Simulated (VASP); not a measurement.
# Ti2C (Fd-3m) in VASP: single point with PBEsol

Aim: the single point of Ti2C with PBEsol.

Everything below comes from runs of VASP 6.6.1. Logs are shortened: lines on timing, memory, paths and dates and some standing lists are left out, and cuts for length are marked.

### Step 1. The cell of the first run

It takes space group Fd-3m (No. 227, cubic). The conventional cell has a = 8.549 Å, b = 8.549 Å, c = 8.549 Å, α = 90.00°, β = 90.00°, γ = 90.00°. Within 2.9 Å of Ti (site symmetry 3m) lie 3 C at 2.09 Å and 3 Ti at 2.88 Å. Within 2.8 Å of C (site symmetry -3m) lie 6 Ti at 2.09 Å.

### Step 2. Single point, PBEsol

File POSCAR:

```
Ti2C
1.0
    0.0000000000      4.2745698786      4.2745698786
    4.2745698786      0.0000000000      4.2745698786
    4.2745698786      4.2745698786      0.0000000000
Ti C
8 4
Direct
    0.8572739433      0.3809086856      0.3809086856
    0.3809086856      0.3809086856      0.3809086856
    0.3809086856      0.3809086856      0.8572739433
    0.8690913144      0.3927260567      0.8690913144
    0.8690913144      0.8690913144      0.8690913144
    0.3927260567      0.8690913144      0.8690913144
    0.8690913144      0.8690913144      0.3927260567
    0.3809086856      0.8572739433      0.3809086856
    0.6250000000      0.6250000000      0.6250000000
    0.1250000000      0.6250000000      0.6250000000
    0.6250000000      0.6250000000      0.1250000000
    0.6250000000      0.1250000000      0.6250000000
```

File INCAR.step1:

```
  PREC = Accurate
  ENCUT = 520
  EDIFF = 1E-7
  ISMEAR = 0
  SIGMA = 0.1
  LREAL = False
  LASPH = True
  NELM = 80
  ALGO = Normal
  ISIF = 2
  LWAVE = False
  LCHARG = True
  LMAXMIX = 4
  GGA = PS
  NBANDS = 68
```

File KPOINTS.step1:

```
regular mesh
0
Gamma
  8 8 8
```

File INCAR.step2:

```
  PREC = Accurate
  ENCUT = 520
  EDIFF = 1E-7
  ISMEAR = -5
  SIGMA = 0.1
  LREAL = False
  LASPH = True
  NELM = 80
  ALGO = Normal
  ISIF = 2
  LWAVE = False
  LCHARG = False
  LMAXMIX = 4
  GGA = PS
  LORBIT = 10
  NEDOS = 2001
  ICHARG = 11
```

File KPOINTS.step2:

```
regular mesh
0
Gamma
  12 12 12
```

Potentials or basis: VASP PAW PBE potentials, release 64 (Ti_sv, C).

On the command line:

```bash
cat potpaw_PBE.64/Ti_sv/POTCAR potpaw_PBE.64/C/POTCAR > POTCAR
cp INCAR.step1 INCAR
cp KPOINTS.step1 KPOINTS
mpirun -np 1 vasp_std > vasp.out
cp INCAR.step2 INCAR
cp KPOINTS.step2 KPOINTS
mpirun -np 1 vasp_std > vasp.out
```

OUTCAR:

```text
PREC = Accurate
   ENCUT = 520
   EDIFF = 1E-7
   ISMEAR = -5
   LREAL = False
   LASPH = True
   NELM = 80
   ISIF = 2
   GGA = PS
   LORBIT = 10
   ICHARG = 11

 ion  position               nearest neighbor table
   1  0.857  0.381  0.381-   9 2.09  11 2.09  12 2.09   2 2.88   3 2.88   8 2.88
   2  0.381  0.381  0.381-  10 2.09  11 2.09  12 2.09   1 2.88   3 2.88   8 2.88
   3  0.381  0.381  0.857-   9 2.09  10 2.09  12 2.09   1 2.88   2 2.88   8 2.88
   4  0.869  0.393  0.869-   9 2.09  10 2.09  11 2.09   5 2.88   6 2.88   7 2.88
   5  0.869  0.869  0.869-  10 2.09  11 2.09  12 2.09   4 2.88   6 2.88   7 2.88
   6  0.393  0.869  0.869-   9 2.09  11 2.09  12 2.09   4 2.88   5 2.88   7 2.88
   7  0.869  0.869  0.393-   9 2.09  10 2.09  12 2.09   4 2.88   5 2.88   6 2.88
   8  0.381  0.857  0.381-   9 2.09  10 2.09  11 2.09   1 2.88   2 2.88   3 2.88
   9  0.625  0.625  0.625-   1 2.09   3 2.09   4 2.09   6 2.09   7 2.09   8 2.09
  10  0.125  0.625  0.625-   2 2.09   5 2.09   4 2.09   3 2.09   7 2.09   8 2.09
  11  0.625  0.625  0.125-   2 2.09   5 2.09   4 2.09   1 2.09   6 2.09   8 2.09
  12  0.625  0.125  0.625-   2 2.09   5 2.09   3 2.09   1 2.09   6 2.09   7 2.09

  LATTYP: Found a face centered cubic cell.
 ALAT       =     8.5491397572

  Lattice vectors:

 A1 = (   0.0000000000,   4.2745698786,   4.2745698786)
 A2 = (   4.2745698786,   0.0000000000,   4.2745698786)
 A3 = (   4.2745698786,   4.2745698786,   0.0000000000)

Analysis of symmetry for initial positions (statically):
=====================================================================
 Subroutine PRICEL returns:
 Original cell was already a primitive cell.

 Routine SETGRP: Setting up the symmetry group for a
 face centered cubic supercell.

 Subroutine GETGRP returns: Found 48 space group operations
 (whereof 24 operations were pure point group operations)
 out of a pool of 48 trial point group operations.

The static configuration has the point symmetry T_d .
 The point group associated with its full space group is O_h .

Analysis of symmetry for dynamics (positions and initial velocities):
=====================================================================
 Subroutine PRICEL returns:
 Original cell was already a primitive cell.

 Routine SETGRP: Setting up the symmetry group for a
 face centered cubic supercell.

 Subroutine GETGRP returns: Found 48 space group operations
 (whereof 24 operations were pure point group operations)
 out of a pool of 48 trial point group operations.
[... 150 lines left out ...]
   LHFCALC =     F    Hartree Fock is set to
   AEXX    =    0.0000 exact exchange contribution
   IVDW    =     0    specifies the selected vdW correction
   LEPSILON=     F    determine dielectric tensor
   LRPA    =     F    only Hartree local field effects (RPA)
 non-spin polarized calculation
 Fermi weights with tetrahedron method with Bloechl corrections
  energy-cutoff  :      520.00
  volume of cell :      156.21
 maximum number of plane-waves:      4279
 NGX is ok and might be reduce to    48

 number of electron     111.9999987 magnetization

 Free energy of the ion-electron system (eV)
  ---------------------------------------------------
  ext. energy  EPLUGINS =         0.00000000
  ---------------------------------------------------
  free energy    TOTEN  =      -113.82284915 eV

  energy without entropy =     -113.82284915  energy(sigma->0) =     -113.82284915

 E-fermi :   8.3177     XC(G=0): -12.0140

 val. band max:        8.3121787158   @ k =  -0.1667   0.1667   0.0000
 cond. band min:       8.3053989360   @ k =  -0.4167   0.3333   0.0833
 fundamental gap:     -0.0067797798
 Fermi energy:         8.3176745162

 k-point     1 :       0.0000    0.0000    0.0000
  band No.  band energies     occupation
      1     -48.1047      2.00000
      2     -48.0206      2.00000
      3     -48.0097      2.00000
      4     -48.0097      2.00000
      5     -48.0097      2.00000
      6     -47.9820      2.00000
[... 1669 lines left out ...]
     66      10.2641      0.00000
     67      10.6115      0.00000

 [... further k-points ...]

------------------------ aborting loop because EDIFF is reached ----------------------------------------

  FORCE on cell =-STRESS in cart. coord.  units (eV):
  Direction    XX          YY          ZZ          XY          YZ          ZX
  --------------------------------------------------------------------------------------
  -------------------------------------------------------------------------------------
  Total        0.0574784      0.0574784      0.0574784      0.0000000     -0.0000000      0.0000000
  in kB        0.5895333      0.5895333      0.5895333      0.0000000     -0.0000000      0.0000000
  external PRESSURE =       0.5895333 kB  Pullay stress =       0.0000000 kB

 VOLUME and BASIS-vectors are now :
 -----------------------------------------------------------------------------
  energy-cutoff  :      520.00
  volume of cell :      156.21
      direct lattice vectors                 reciprocal lattice vectors
     0.000000000  4.274569879  4.274569879    -0.116970833  0.116970833  0.116970833
     4.274569879  0.000000000  4.274569879     0.116970833 -0.116970833  0.116970833
     4.274569879  4.274569879  0.000000000     0.116970833  0.116970833 -0.116970833

 POSITION                                       TOTAL-FORCE (eV/Angst)
 -----------------------------------------------------------------------------------
      3.25644      5.29270      5.29270        -0.013612      0.013612      0.013612
      3.25644      3.25644      3.25644        -0.013612     -0.013612     -0.013612
      5.29270      5.29270      3.25644         0.013612      0.013612     -0.013612
      5.39373      7.42998      5.39373        -0.013612      0.013612     -0.013612
      7.42998      7.42998      7.42998         0.013612      0.013612      0.013612
      7.42998      5.39373      5.39373         0.013612     -0.013612     -0.013612
      5.39373      5.39373      7.42998        -0.013612     -0.013612      0.013612
      5.29270      3.25644      5.29270         0.013612     -0.013612      0.013612
      5.34321      5.34321      5.34321         0.000000      0.000000      0.000000
      5.34321      3.20593      3.20593         0.000000      0.000000      0.000000
      3.20593      3.20593      5.34321         0.000000      0.000000      0.000000
      3.20593      5.34321      3.20593         0.000000      0.000000      0.000000
 -----------------------------------------------------------------------------------
    total drift:                               -0.000000     -0.000000     -0.000000

  FREE ENERGIE OF THE ION-ELECTRON SYSTEM (eV)
  ---------------------------------------------------
  free  energy   TOTEN  =      -113.8228491464 eV

  energy  without entropy=     -113.8228491464  energy(sigma->0) =     -113.82284915

 total charge

# of ion       s       p       d       tot
------------------------------------------
    1        2.216   6.208   1.944  10.368
    2        2.216   6.208   1.944  10.368
    3        2.216   6.208   1.944  10.368
    4        2.216   6.208   1.944  10.368
    5        2.216   6.208   1.944  10.368
    6        2.216   6.208   1.944  10.368
    7        2.216   6.208   1.944  10.368
    8        2.216   6.208   1.944  10.368
    9        0.896   1.555   0.000   2.451
   10        0.896   1.555   0.000   2.451
   11        0.896   1.555   0.000   2.451
   12        0.896   1.555   0.000   2.451
--------------------------------------------------
tot         21.313  55.885  15.552  92.751
```

OUTCAR.step1:

```text
PREC = Accurate
   ENCUT = 520
   EDIFF = 1E-7
   ISMEAR = 0
   LREAL = False
[... 1967 lines left out ...]
      5.34321      5.34321      5.34321         0.000000      0.000000      0.000000
      5.34321      3.20593      3.20593         0.000000      0.000000      0.000000
      3.20593      3.20593      5.34321         0.000000      0.000000      0.000000
      3.20593      5.34321      3.20593         0.000000      0.000000      0.000000
 -----------------------------------------------------------------------------------
    total drift:                               -0.000000      0.000000     -0.000000

  FREE ENERGIE OF THE ION-ELECTRON SYSTEM (eV)
  ---------------------------------------------------
  free  energy   TOTEN  =      -113.8338778879 eV

  energy  without entropy=     -113.8151863636  energy(sigma->0) =     -113.82453213
```

OSZICAR.step1:

```text
N       E                     dE             d eps       ncg     rms          rms(c)
DAV:   1     0.167356278258E+04    0.16736E+04   -0.54509E+04  3992   0.205E+03
DAV:   2     0.143283534505E+03   -0.15303E+04   -0.14908E+04  3944   0.644E+02
DAV:   3    -0.111738977237E+03   -0.25502E+03   -0.24655E+03  5984   0.222E+02
DAV:   4    -0.143547626616E+03   -0.31809E+02   -0.31495E+02  5720   0.730E+01
DAV:   5    -0.145990220460E+03   -0.24426E+01   -0.24390E+01  6216   0.171E+01    0.441E+01
DAV:   6    -0.113112747747E+03    0.32877E+02   -0.24913E+02  5324   0.765E+01    0.115E+01
DAV:   7    -0.113763959000E+03   -0.65121E+00   -0.25142E+01  5368   0.206E+01    0.787E+00
DAV:   8    -0.113804339712E+03   -0.40381E-01   -0.19829E+00  5552   0.515E+00    0.393E+00
DAV:   9    -0.113855295181E+03   -0.50955E-01   -0.90712E-01  5224   0.431E+00    0.147E+00
DAV:  10    -0.113830940594E+03    0.24355E-01   -0.24023E-01  5184   0.234E+00    0.567E-01
DAV:  11    -0.113833864585E+03   -0.29240E-02   -0.23170E-02  6184   0.831E-01    0.914E-02
DAV:  12    -0.113833905513E+03   -0.40928E-04   -0.12974E-03  5992   0.201E-01    0.481E-02
DAV:  13    -0.113833898722E+03    0.67906E-05   -0.22031E-04  5920   0.655E-02    0.433E-02
DAV:  14    -0.113833877443E+03    0.21279E-04   -0.11005E-04  5308   0.656E-02    0.504E-03
DAV:  15    -0.113833877823E+03   -0.37982E-06   -0.67372E-06  5456   0.122E-02    0.168E-03
DAV:  16    -0.113833877981E+03   -0.15823E-06   -0.54644E-07  4192   0.449E-03    0.818E-04
DAV:  17    -0.113833877888E+03    0.93574E-07   -0.12305E-07  2664   0.295E-03
   1 F= -.11383388E+03 E0= -.11382453E+03  d E =-.186915E-01
```

Run time: 25 min. Hardware: 1 thread of Intel Xeon Platinum 8488C (Sapphire Rapids), shared host; peak memory 0.65 GiB.

What came out:

```
Valence electrons inside the program's atomic spheres : Ti 10.37; C 2.45
```

Caveat: the PAW data sets were made with another functional, which shifts forces and pressure a little.
